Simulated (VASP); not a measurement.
# PmSe2 (P-3m1) in VASP: single point with PBE

Aim: the single point of PmSe2 with PBE.

All numbers are computed with VASP 6.6.1; they aren't measurements. Logs are shortened: lines on timing, memory, paths and dates and some standing lists are left out, and cuts for length are marked.

### 1 The cell of the first run

It takes space group P-3m1 (No. 164, trigonal). Conventional cell: a = 4.295 Å, b = 4.295 Å, c = 6.412 Å, α = 90.00°, β = 90.00°, γ = 120.00°. Within 3.8 Å of Pm (site symmetry -3m) lie 6 Se at 2.88 Å. Within 3.9 Å of Se (site symmetry 3m) lie 3 Pm at 2.88 Å and 3 Se at 3.84 Å.

### 2 Single point, PBE, collinear spin, ferromagnetic start

Input file INCAR:

```
  PREC = Accurate
  ENCUT = 520
  EDIFF = 1E-6
  ISMEAR = 0
  SIGMA = 0.05
  LREAL = False
  LASPH = True
  NELM = 150
  ALGO = Normal
  ISIF = 2
  LWAVE = False
  LCHARG = False
  ISPIN = 2
  MAGMOM = 4.39 0 0
  LORBIT = 11
  LMAXMIX = 6
  GGA = PE
  NBANDS = 24
```

Input file KPOINTS:

```
regular mesh
0
Gamma
  10 10 6
```

Input file POSCAR:

```
PmSe2
1.0
    4.2951466609      0.0000000000      0.0000000000
   -2.1475733304      3.7197061214      0.0000000000
    0.0000000000      0.0000000000      6.4121230199
Pm Se
1 2
Direct
    0.0000000000      0.0000000000      0.0000000000
    0.3333333333      0.6666666667      0.2289041755
    0.6666666667      0.3333333333      0.7710958245
```

Potentials or basis: VASP PAW PBE potentials, release 64 (Pm, Se).

Command:

```
$ cat potpaw_PBE.64/Pm/POTCAR potpaw_PBE.64/Se/POTCAR > POTCAR
$ mpirun -np 1 vasp_std > vasp.out
```

OUTCAR:

```text
PREC = Accurate
   ENCUT = 520
   EDIFF = 1E-6
   ISMEAR = 0
   LREAL = False
   LASPH = True
   NELM = 150
   ISIF = 2
   ISPIN = 2
   LORBIT = 11
   GGA = PE

 ion  position               nearest neighbor table
   1  0.000  0.000  0.000-   2 2.88   3 2.88   3 2.88   2 2.88   3 2.88   2 2.88
   2  0.333  0.667  0.229-   1 2.88   1 2.88   1 2.88
   3  0.667  0.333  0.771-   1 2.88   1 2.88   1 2.88

  LATTYP: Found a hexagonal cell.
 ALAT       =     4.2951466609
 C/A-ratio  =     1.4928763849

  Lattice vectors:

 A1 = (   4.2951466609,   0.0000000000,   0.0000000000)
 A2 = (  -2.1475733304,   3.7197061214,   0.0000000000)
 A3 = (   0.0000000000,   0.0000000000,   6.4121230199)

Analysis of symmetry for initial positions (statically):
=====================================================================
 Subroutine PRICEL returns:
 Original cell was already a primitive cell.

 Routine SETGRP: Setting up the symmetry group for a
 hexagonal supercell.

 Subroutine GETGRP returns: Found 12 space group operations
 (whereof 12 operations were pure point group operations)
 out of a pool of 24 trial point group operations.

The static configuration has the point symmetry D_3d.

Analysis of symmetry for dynamics (positions and initial velocities):
=====================================================================
 Subroutine PRICEL returns:
 Original cell was already a primitive cell.

 Routine SETGRP: Setting up the symmetry group for a
 hexagonal supercell.

 Subroutine GETGRP returns: Found 12 space group operations
 (whereof 12 operations were pure point group operations)
 out of a pool of 24 trial point group operations.

The dynamic configuration has the point symmetry D_3d.

Analysis of structural, dynamic, and magnetic symmetry:
=====================================================================
 Subroutine PRICEL returns:
 Original cell was already a primitive cell.

 Routine SETGRP: Setting up the symmetry group for a
 hexagonal supercell.

 Subroutine GETGRP returns: Found 12 space group operations
 (whereof 12 operations were pure point group operations)
 out of a pool of 24 trial point group operations.

The overall configuration has the point symmetry D_3d.

 Subroutine INISYM returns: Found 12 space group operations
 (whereof 12 operations are pure point group operations),
 and found     1 'primitive' translations
[... 120 lines left out ...]
  Thomas-Fermi vector in A             =   2.184593
   LORBIT       =     11    0 simple, 1 ext, 2 COOP (PROOUT), +10 PAW based schemes
   GGA     = PE    functional components
   LHFCALC =     F    Hartree Fock is set to
   AEXX    =    0.0000 exact exchange contribution
   IVDW    =     0    specifies the selected vdW correction
   LEPSILON=     F    determine dielectric tensor
   LRPA    =     F    only Hartree local field effects (RPA)
 spin polarized calculation
 Gauss-broadening in eV      SIGMA  =   0.05
  energy-cutoff  :      520.00
  volume of cell :      102.44
 maximum number of plane-waves:      2778
   NGX = 15   NGY = 15   NGZ = 23

 number of electron      26.9999998 magnetization       3.0982300

 Free energy of the ion-electron system (eV)
  ---------------------------------------------------
  ext. energy  EPLUGINS =         0.00000000
  ---------------------------------------------------
  free energy    TOTEN  =       -18.41823195 eV

  energy without entropy =      -18.41447924  energy(sigma->0) =      -18.41635560

 E-fermi :   1.3779     XC(G=0):  -8.3104

 val. band max:        1.3599141805   @ k =   0.1000   0.1000   0.1667
 cond. band min:       1.3893125723   @ k =   0.0000   0.2000   0.1667
 fundamental gap:      0.0293983918
 Fermi energy:         1.3779298343

 spin component 1

 k-point     1 :       0.0000    0.0000    0.0000
  band No.  band energies     occupation
      1     -36.6770      1.00000
      2     -17.0838      1.00000
      3     -16.8593      1.00000
      4     -16.8593      1.00000
      5     -10.1143      1.00000
      6      -9.1668      1.00000
[... 637 lines left out ...]
     23       8.1294      0.00000
     24       8.4283      0.00000

 [... further k-points ...]

 spin component 2

 k-point     1 :       0.0000    0.0000    0.0000
  band No.  band energies     occupation
      1     -34.8317      1.00000
      2     -15.8505      1.00000
      3     -15.5508      1.00000
      4     -15.5508      1.00000
      5     -10.4561      1.00000
      6      -9.4727      1.00000
[... 637 lines left out ...]
     23       8.1890      0.00000
     24       8.8124      0.00000

 [... further k-points ...]

------------------------ aborting loop because EDIFF is reached ----------------------------------------

  FORCE on cell =-STRESS in cart. coord.  units (eV):
  Direction    XX          YY          ZZ          XY          YZ          ZX
  --------------------------------------------------------------------------------------
  -------------------------------------------------------------------------------------
  Total        0.1064994      0.1064994      0.0403131      0.0000000     -0.0000000      0.0000000
  in kB        1.6655939      1.6655939      0.6304752      0.0000000     -0.0000000      0.0000000
  external PRESSURE =       1.3205543 kB  Pullay stress =       0.0000000 kB

 VOLUME and BASIS-vectors are now :
 -----------------------------------------------------------------------------
  energy-cutoff  :      520.00
  volume of cell :      102.44
      direct lattice vectors                 reciprocal lattice vectors
     4.295146661  0.000000000  0.000000000     0.232820921  0.134419221  0.000000000
    -2.147573330  3.719706121  0.000000000     0.000000000  0.268838442  0.000000000
     0.000000000  0.000000000  6.412123020     0.000000000  0.000000000  0.155954587

 POSITION                                       TOTAL-FORCE (eV/Angst)
 -----------------------------------------------------------------------------------
      0.00000      0.00000      0.00000        -0.000000      0.000000      0.000000
     -0.00000      2.47980      1.46776         0.000000     -0.000000      0.027830
      2.14757      1.23990      4.94436        -0.000000      0.000000     -0.027830
 -----------------------------------------------------------------------------------
    total drift:                                0.000000     -0.000000      0.000000

  FREE ENERGIE OF THE ION-ELECTRON SYSTEM (eV)
  ---------------------------------------------------
  free  energy   TOTEN  =       -18.4182319530 eV

  energy  without entropy=      -18.4144792396  energy(sigma->0) =      -18.41635560

 total charge

# of ion       s       p       d       f       tot
--------------------------------------------------
    1        2.008   5.579   0.510   4.164  12.262
    2        1.465   2.353   0.012   0.000   3.831
    3        1.465   2.353   0.012   0.000   3.831
--------------------------------------------------
tot          4.939  10.285   0.535   4.164  19.923

 magnetization (x)

# of ion       s       p       d       f       tot
--------------------------------------------------
    1       -0.013  -0.010   0.046   3.947   3.971
    2       -0.009  -0.308   0.001   0.000  -0.316
    3       -0.009  -0.308   0.001   0.000  -0.316
--------------------------------------------------
tot         -0.031  -0.625   0.049   3.947   3.339
```

OSZICAR:

```text
N       E                     dE             d eps       ncg     rms          rms(c)
DAV:   1     0.233060382592E+03    0.23306E+03   -0.10539E+04  6912   0.127E+03
DAV:   2     0.225948722067E+02   -0.21047E+03   -0.18513E+03  8208   0.254E+02
[... 40 lines left out ...]
DAV:  43    -0.184178730395E+02   -0.57481E-04   -0.27543E-04  8872   0.172E-01    0.472E-02
DAV:  44    -0.184182193132E+02   -0.34627E-03   -0.21307E-04  7240   0.151E-01    0.377E-02
DAV:  45    -0.184182228158E+02   -0.35025E-05   -0.14874E-05 10184   0.405E-02    0.172E-02
DAV:  46    -0.184182265530E+02   -0.37373E-05   -0.61248E-06  6680   0.280E-02    0.644E-03
DAV:  47    -0.184182321573E+02   -0.56042E-05   -0.24058E-06  7016   0.180E-02    0.601E-03
DAV:  48    -0.184182319530E+02    0.20427E-06   -0.80765E-07  5128   0.992E-03
   1 F= -.18418232E+02 E0= -.18416356E+02  d E =-.375271E-02  mag=     3.0983
```

Run time: 16 min. Hardware: 1 thread of Intel Xeon Platinum 8259CL at 2.50GHz (Skylake/Cascade Lake), shared host; peak memory 0.47 GiB.

What came out:

* Free energy: -18.4182 eV
* Pressure: 0.1 GPa
* Largest force: 0.028 eV/Å
* Net moment: 3.10 μB per cell
* Site moments: Pm +3.97; Se -0.32 μB
* Valence electrons inside the program's atomic spheres: Pm 12.26; Se 3.83

Forces on the atoms (eV/Å):
```
Pm   0.000  0.000  0.000
Se   0.000  0.000  0.028
Se   0.000  0.000 -0.028
```

Stress tensor (GPa, compression positive):
```
0.17 0.00 0.00
0.00 0.17 0.00
0.00 0.00 0.06
```

Caveat: the magnetic or orbital state may not be the lowest; spin-orbit coupling is left out, which moves the levels of the heavy elements; this functional lacks dispersion, which binds layers or chains, so the pressure and a relaxed spacing across them are unreliable; semilocal functionals describe open f shells poorly, which spoils levels, moments and volumes. With open d or f shells a metallic result of PBE can be an artefact of self-interaction; +U or a hybrid may open a gap.
